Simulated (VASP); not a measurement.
# GaN (P6_3mc) in VASP: single point with PBE

Aim: the single point of GaN with PBE.

Program: VASP 6.6.1. These are calculated values, not measurements. Logs are shortened: lines on timing, memory, paths and dates and some standing lists are left out, and cuts for length are marked.

## Step 1: The cell of the first run

It takes space group P6_3mc (No. 186, hexagonal). Conventional cell: a = 3.218 Å, b = 3.218 Å, c = 5.243 Å, α = 90.00°, β = 90.00°, γ = 120.00°. Ga (site symmetry 3m) has 4 N at 1.97 to 1.98 Å within 2.6 Å. Within 2.6 Å of N (site symmetry 3m) lie 4 Ga at 1.97 to 1.98 Å.

## Step 2: Single point, PBE

The input, INCAR:

```
PREC     = Accurate       # precision mode
ENCUT    = 520            # plane-wave cutoff, eV
EDIFF    = 1E-7           # SCF threshold, eV
ISMEAR   = 0              # smearing method
SIGMA    = 0.01           # smearing width, eV
LREAL    = Auto         
LASPH    = True           # aspherical terms in the spheres
NELM     = 60             # most SCF steps
ALGO     = Normal         # electronic algorithm
ISIF     = 2              # what is computed and relaxed
LWAVE    = False          # write WAVECAR
LCHARG   = False          # write CHGCAR
GGA      = PE             # functional
NBANDS   = 86             # bands
```

The input, KPOINTS:

```
Automatic mesh
0
Gamma
  3 3 3
```

The input, POSCAR:

```
GaN
1.0
    0.0000000000      0.0000000000      5.2431684049
    3.2183708151      5.5743817694      0.0000000000
   -6.4367416303      0.0000000000      0.0000000000
Ga N
8 8
Direct
    0.4991348624      0.1666666667      0.3333333333
    0.4991348624      0.1666666667      0.8333333333
    0.4991348624      0.6666666667      0.3333333333
    0.4991348624      0.6666666667      0.8333333333
    0.9991348624      0.3333333333      0.6666666667
    0.9991348624      0.3333333333      0.1666666667
    0.9991348624      0.8333333333      0.6666666667
    0.9991348624      0.8333333333      0.1666666667
    0.8758651376      0.1666666667      0.3333333333
    0.8758651376      0.1666666667      0.8333333333
    0.8758651376      0.6666666667      0.3333333333
    0.8758651376      0.6666666667      0.8333333333
    0.3758651376      0.3333333333      0.6666666667
    0.3758651376      0.3333333333      0.1666666667
    0.3758651376      0.8333333333      0.6666666667
    0.3758651376      0.8333333333      0.1666666667
```

Potentials or basis: VASP PAW PBE potentials, release 64 (Ga_d, N).

Started as:

```console
cat potpaw_PBE.64/Ga_d/POTCAR potpaw_PBE.64/N/POTCAR > POTCAR
mpirun -np 1 vasp_std > vasp.out
```

OUTCAR:

```text
PREC = Accurate
   ENCUT = 520
   EDIFF = 1E-7
   ISMEAR = 0
   LREAL = Auto
   LASPH = True
   NELM = 60
   ISIF = 2
   GGA = PE

 ion  position               nearest neighbor table
   1  0.499  0.167  0.333-  14 1.97  16 1.97  13 1.97   9 1.98
   2  0.499  0.167  0.833-  13 1.97  15 1.97  14 1.97  10 1.98
   3  0.499  0.667  0.333-  16 1.97  14 1.97  15 1.97  11 1.98
   4  0.499  0.667  0.833-  15 1.97  13 1.97  16 1.97  12 1.98
   5  0.999  0.333  0.667-  10 1.97  12 1.97   9 1.97  13 1.98
   6  0.999  0.333  0.167-   9 1.97  11 1.97  10 1.97  14 1.98
[... 8 lines left out ...]
  15  0.376  0.833  0.667-   4 1.97   2 1.97   3 1.97   7 1.98
  16  0.376  0.833  0.167-   3 1.97   1 1.97   4 1.97   8 1.98

  LATTYP: Found a hexagonal cell.
 ALAT       =     6.4367416302
 C/A-ratio  =     0.8145687222

  Lattice vectors:

 A1 = (   3.2183708151,   5.5743817694,   0.0000000000)
 A2 = (  -6.4367416303,   0.0000000000,   0.0000000000)
 A3 = (   0.0000000000,   0.0000000000,   5.2431684049)

Analysis of symmetry for initial positions (statically):
=====================================================================
 Subroutine PRICEL returns following result:

  LATTYP: Found a hexagonal cell.
 ALAT       =     3.2183708151
 C/A-ratio  =     1.6291374444

  Lattice vectors:

 A1 = (   1.6091854076,   2.7871908847,   0.0000000000)
 A2 = (  -3.2183708151,   0.0000000000,   0.0000000000)
 A3 = (   0.0000000000,   0.0000000000,   5.2431684049)

   4 primitive cells build up your supercell.

 Routine SETGRP: Setting up the symmetry group for a
 hexagonal supercell.

 Subroutine GETGRP returns: Found 12 space group operations
 (whereof  6 operations were pure point group operations)
 out of a pool of 24 trial point group operations.

The static configuration has the point symmetry C_3v.
 The point group associated with its full space group is C_6v.

Analysis of symmetry for dynamics (positions and initial velocities):
=====================================================================
 Subroutine PRICEL returns following result:

  LATTYP: Found a hexagonal cell.
 ALAT       =     3.2183708151
 C/A-ratio  =     1.6291374444

  Lattice vectors:

 A1 = (   1.6091854076,   2.7871908847,   0.0000000000)
 A2 = (  -3.2183708151,   0.0000000000,   0.0000000000)
 A3 = (   0.0000000000,   0.0000000000,   5.2431684049)

   4 primitive cells build up your supercell.

 Routine SETGRP: Setting up the symmetry group for a
 hexagonal supercell.

 Subroutine GETGRP returns: Found 12 space group operations
 (whereof  6 operations were pure point group operations)
 out of a pool of 24 trial point group operations.

The dynamic configuration has the point symmetry C_3v.
 The point group associated with its full space group is C_6v.

 Subroutine INISYM returns: Found 12 space group operations
 (whereof  6 operations are pure point group operations),
 and found     4 'primitive' translations

----------------------------------------------------------------------------------------

                                     Primitive cell

  volume of cell :      47.0323

  direct lattice vectors                    reciprocal lattice vectors
     1.609185408  2.787190885  0.000000000     0.000000000  0.358784181  0.000000000
    -3.218370815  0.000000000  0.000000000    -0.310716216  0.179392091  0.000000000
     0.000000000  0.000000000  5.243168405     0.000000000  0.000000000  0.190724372

  length of vectors
     3.218370815  3.218370815  5.243168405     0.358784181  0.358784181  0.190724372

  position of ions in fractional coordinates (direct lattice)
     0.333333333  0.666666667  0.499134862
     0.666666667  0.333333333  0.999134862
     0.333333333  0.666666667  0.875865138
     0.666666667  0.333333333  0.375865138

  ion indices of the primitive-cell ions
   primitive index   ion index
                 1           1
                 2           6
                 3           9
                 4          14

----------------------------------------------------------------------------------------

 KPOINTS: Automatic mesh

Automatic generation of k-mesh.
 Grid dimensions read from file:
 generate k-points for:    3    3    3

 Generating k-lattice:

  Cartesian coordinates                     Fractional coordinates (reciprocal lattice)
     0.000000000  0.000000000  0.063574791     0.333333333  0.000000000  0.000000000
     0.000000000  0.059797364  0.000000000     0.000000000  0.333333333  0.000000000
    -0.051786036  0.029898682  0.000000000     0.000000000  0.000000000  0.333333333

  Length of vectors
     0.063574791  0.059797364  0.059797364

  Shift w.r.t. Gamma in fractional coordinates (k-lattice)
     0.000000000  0.000000000  0.000000000

 Subroutine IBZKPT returns following result:
 ===========================================

 Found      6 irreducible k-points:

 Following reciprocal coordinates:
            Coordinates               Weight
  0.000000  0.000000  0.000000      1.000000
  0.333333  0.000000  0.000000      2.000000
  0.000000  0.333333  0.000000      6.000000
  0.333333  0.333333  0.000000     12.000000
  0.000000  0.333333  0.333333      2.000000
  0.333333  0.333333  0.333333      4.000000
   k-points           NKPTS =      6   k-points in BZ     NKDIM =      6   number of bands    NBANDS=     86
   number of dos      NEDOS =    301   number of ions     NIONS =     16
   total plane-waves  NPLWV =  92160
   dimension x,y,z NGX =    40 NGY =   48 NGZ =   48
   dimension x,y,z NGXF=    80 NGYF=   96 NGZF=   96
   ions per type =               8   8
   NGX,Y,Z   is equivalent  to a cutoff of  12.68, 12.40, 12.40 a.u.
   NGXF,Y,Z  is equivalent  to a cutoff of  25.37, 24.79, 24.79 a.u.
 SYSTEM =  unknown system
   PREC   = accura    normal or accurate (medium, high low for compatibility)
   ISTART =      0    job   : 0-new  1-cont  2-samecut
   ICHARG =      2    charge: 1-file 2-atom 10-const
   ISPIN  =      1    spin polarized calculation?
   LNONCOLLINEAR =      F non collinear calculations
   LSORBIT =      F    spin-orbit coupling
   LASPH  =      T    aspherical Exc in radial PAW
   ENCUT  =  520.0 eV  38.22 Ry    6.18 a.u.   9.75 11.97 11.97*2*pi/ulx,y,z
   NELM   =     60;   NELMIN=  2; NELMDL= -5     # of ELM steps
   EDIFF  = 0.1E-06   stopping-criterion for ELM
   LREAL  =      T    real-space projection
   EDIFFG = 0.1E-05   stopping-criterion for IOM
   NSW    =      0    number of steps for IOM
   IBRION =     -1    ionic relax: 0-MD 1-quasi-New 2-CG
   NFREE  =      0    steps in history (QN), initial steepest desc. (CG)
   ISIF   =      2    stress and relaxation
   ISYM   =      2    0-nonsym 1-usesym 2-fastsym
   POTIM  = 0.5000    time-step for ionic-motion
   TEBEG  =    0.0;   TEEND  =   0.0 temperature during run
   PSTRESS=    0.0 pullay stress
   NELECT =     144.0000    total number of electrons
   NUPDOWN=      -1.0000    fix difference up-down
   EMIN   =  10.00;   EMAX   =-10.00  energy-range for DOS
   EFERMI =   0.00;   METHOD = LEGACY
   ISMEAR =     0;   SIGMA  =   0.01  broadening in eV -4-tet -1-fermi 0-gaus
   EFERMI_NEDOS =   21; number of points for ismear=-14 and -15
   IALGO  =     38    algorithm
   IMIX   =      4    mixing-type and parameters
     AMIX     =   0.40;   BMIX     =  1.00
     AMIX_MAG =   1.60;   BMIX_MAG =  1.00
  volume/ion in A,a.u.               =      11.76        79.35
  Fermi-wavevector in a.u.,A,eV,Ry     =   1.497534  2.829930 30.512550  2.242609
  Thomas-Fermi vector in A             =   2.609410
   LORBIT       =      0    0 simple, 1 ext, 2 COOP (PROOUT), +10 PAW based schemes
   GGA     = PE    functional components
   LHFCALC =     F    Hartree Fock is set to
   AEXX    =    0.0000 exact exchange contribution
   IVDW    =     0    specifies the selected vdW correction
   LEPSILON=     F    determine dielectric tensor
   LRPA    =     F    only Hartree local field effects (RPA)
 non-spin polarized calculation
 Gauss-broadening in eV      SIGMA  =   0.01
  energy-cutoff  :      520.00
  volume of cell :      188.13
 maximum number of plane-waves:      5076
 NGX is ok and might be reduce to    40
   NGX = 19   NGY = 23   NGZ = 23

 number of electron     143.9999826 magnetization

 Free energy of the ion-electron system (eV)
  ---------------------------------------------------
  ext. energy  EPLUGINS =         0.00000000
  ---------------------------------------------------
  free energy    TOTEN  =       -97.28573733 eV

  energy without entropy =      -97.28573733  energy(sigma->0) =      -97.28573733

 E-fermi :   5.1256     XC(G=0): -11.5140

 val. band max:        5.0132742640   @ k =   0.0000   0.0000   0.0000
 cond. band min:       6.7273606438   @ k =   0.0000   0.0000   0.0000
 fundamental gap:      1.7140863797
 Fermi energy:         5.1256048748

 k-point     1 :       0.0000    0.0000    0.0000
  band No.  band energies     occupation
      1     -10.7235      2.00000
      2      -9.9080      2.00000
      3      -9.9080      2.00000
      4      -9.9080      2.00000
      5      -9.9010      2.00000
      6      -9.7561      2.00000
[... 76 lines left out ...]
     83      10.9900      0.00000
     84      13.3578      0.00000

 k-point     2 :       0.3333    0.0000    0.0000
  band No.  band energies     occupation
      1     -10.4471      2.00000
      2     -10.0199      2.00000
      3      -9.8346      2.00000
      4      -9.8346      2.00000
      5      -9.8346      2.00000
      6      -9.7590      2.00000
[... 76 lines left out ...]
     83      12.4162      0.00000
     84      12.6991      0.00000

 k-point     3 :       0.0000    0.3333    0.0000
  band No.  band energies     occupation
      1     -10.4853      2.00000
      2     -10.0636      2.00000
      3      -9.8966      2.00000
      4      -9.8966      2.00000
      5      -9.8469      2.00000
      6      -9.7754      2.00000
[... 76 lines left out ...]
     83      11.6491      0.00000
     84      13.0474      0.00000

 k-point     4 :       0.3333    0.3333    0.0000
  band No.  band energies     occupation
      1     -10.2538      2.00000
      2      -9.9407      2.00000
      3      -9.9277      2.00000
      4      -9.8256      2.00000
      5      -9.8256      2.00000
      6      -9.7982      2.00000
[... 76 lines left out ...]
     83      12.3398      0.00000
     84      12.5718      0.00000

 k-point     5 :       0.0000    0.3333    0.3333
  band No.  band energies     occupation
      1     -10.1561      2.00000
      2     -10.1561      2.00000
      3     -10.1561      2.00000
      4      -9.7898      2.00000
      5      -9.7898      2.00000
      6      -9.7891      2.00000
[... 76 lines left out ...]
     83      12.5399      0.00000
     84      12.5399      0.00000

 k-point     6 :       0.3333    0.3333    0.3333
  band No.  band energies     occupation
      1     -10.0055      2.00000
      2     -10.0055      2.00000
      3     -10.0055      2.00000
      4      -9.8232      2.00000
      5      -9.8232      2.00000
      6      -9.8232      2.00000
[... 76 lines left out ...]
     83      12.1955      0.00000
     84      12.1955      0.00000
 [bands above 84 left out]

------------------------ aborting loop because EDIFF is reached ----------------------------------------

  FORCE on cell =-STRESS in cart. coord.  units (eV):
  Direction    XX          YY          ZZ          XY          YZ          ZX
  --------------------------------------------------------------------------------------
  -------------------------------------------------------------------------------------
  Total        0.0635884      0.0635884      0.0437558     -0.0000000      0.0000000     -0.0000000
  in kB        0.5415419      0.5415419      0.3726399     -0.0000000      0.0000000     -0.0000000
  external PRESSURE =       0.4852412 kB  Pullay stress =       0.0000000 kB

 VOLUME and BASIS-vectors are now :
 -----------------------------------------------------------------------------
  energy-cutoff  :      520.00
  volume of cell :      188.13
      direct lattice vectors                 reciprocal lattice vectors
     0.000000000  0.000000000  5.243168405     0.000000000  0.000000000  0.190724372
     3.218370815  5.574381769  0.000000000     0.000000000  0.179392091  0.000000000
    -6.436741630  0.000000000  0.000000000    -0.155358108  0.089696045  0.000000000

 POSITION                                       TOTAL-FORCE (eV/Angst)
 -----------------------------------------------------------------------------------
     -1.60919      0.92906      2.61705        -0.000000     -0.000000      0.001027
     -4.82756      0.92906      2.61705        -0.000000     -0.000000      0.001027
      0.00000      3.71625      2.61705        -0.000000     -0.000000      0.001027
     -3.21837      3.71625      2.61705        -0.000000      0.000000      0.001027
     -3.21837      1.85813      5.23863         0.000000      0.000000      0.001027
     -0.00000      1.85813      5.23863         0.000000     -0.000000      0.001027
[... 8 lines left out ...]
     -1.60919      4.64532      1.97072         0.000000      0.000000     -0.001027
      1.60919      4.64532      1.97072         0.000000     -0.000000     -0.001027
 -----------------------------------------------------------------------------------
    total drift:                                0.000045     -0.000002      0.007254

  FREE ENERGIE OF THE ION-ELECTRON SYSTEM (eV)
  ---------------------------------------------------
  free  energy   TOTEN  =       -97.2857373341 eV

  energy  without entropy=      -97.2857373341  energy(sigma->0) =      -97.28573733
```

Run time: 4.5 min. Hardware: 1 thread of AMD EPYC 7R43 (Zen 3), shared host; peak memory 0.28 GiB.

Results:

- Free energy: -97.2857 eV
- Pressure: 0.0 GPa
- Band gap on the k mesh: 1.71 eV

Levels at points of the mesh, in eV from the valence-band top:
| k point | band 69 | band 70 | band 71 | band 72 | band 73 | band 74 | band 75 | band 76 |
| --- | --- | --- | --- | --- | --- | --- | --- | --- |
| (0.00, 0.00, 0.00) | -0.96 | -0.04 | 0.00 | 0.00 | 1.71 | 4.06 | 4.98 | 4.98 |

A hybrid or GW would open this gap; PBE tends to underestimate it.
